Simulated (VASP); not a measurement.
K2Li2C:

```
K Li C
1.0
     5.11679    0.00000    0.00000
    -2.55840    4.43127    0.00000
     0.00000    0.00000    4.77896
K Li C
2 2 1
Cartesian
  0.0000 2.9542 0.0000
  2.5584 1.4771 0.0000
  0.0000 0.0000 3.3578
  0.0000 0.0000 1.4212
  0.0000 0.0000 0.0000
```

The cell was generated, and may not be a known phase.

- Program: VASP 6.6.1
- Task: relaxation of cell and atoms
- Functional: PBE
- Potentials or basis: VASP PAW PBE potentials, release 64 (K_sv, Li_sv, C)
- Cutoff: 600 eV
- k mesh: 6 × 6 × 4
- Occupations: gaussian, width 0.1 eV
- Spin: collinear spin
- Starting moments: [0.0, 0.0, 0.0, 0.0, 1.0] μB

At the start: pressure 18.4 GPa; volume 21.67 Å³/atom.

Q: Where does the relaxation end?

A: Over 12 steps the energy falls by 831.3 meV/atom and the volume is 33.19 Å³/atom (+53.2 %); space group P6/mmm (No. 191, to 0.1 Å) before and after; moment 0.00 μB per cell.

Step by step:
```csv
step,energy change (eV),largest force (eV/Å),pressure (GPa),volume (Å³)
1,0.0000,7.6370,18.38,108.36
2,-2.2105,4.8029,-0.05,150.09
3,-3.2301,2.1649,3.48,130.55
4,-3.2356,2.0511,3.66,129.98
5,-3.2390,1.9278,3.85,129.40
6,-3.7339,1.3521,2.12,142.28
7,-4.0956,0.0659,-1.21,181.66
8,-4.1428,0.2453,-0.47,170.93
9,-4.1430,0.2714,-0.40,169.90
10,-4.1531,0.0704,-0.07,167.21
11,-4.1540,0.0072,0.06,166.19
12,-4.1566,0.0007,0.02,165.96
```

Final structure:
```xyz
5
Lattice="5.5204 0.0000 0.0000 -2.7602 4.7808 0.0000 0.0000 0.0000 6.2883" Properties=species:S:1:pos:R:3 pbc="T T T"
K     0.0000    3.1872    0.0000
K     2.7602    1.5936    0.0000
Li    0.0000    0.0000    4.3746
Li    0.0000    0.0000    1.9137
C    -2.7602    4.7808    0.0000
```

Caveat: the cutoff is under 1.25 times the usual one of these potentials, so pressure, stress and relaxed cells hold a basis-set (Pulay) error; the volume moved by over 15 % at a fixed basis, so the end points are rough.

Timing: the PBE cell relaxation behind this (5 atoms in its input) needed 10 min (wall time) on one MPI rank of Intel Xeon 6975P-C (Granite Rapids). The command was `mpirun -np 1 vasp_std > vasp.out`. The host was shared, so the time is rough.
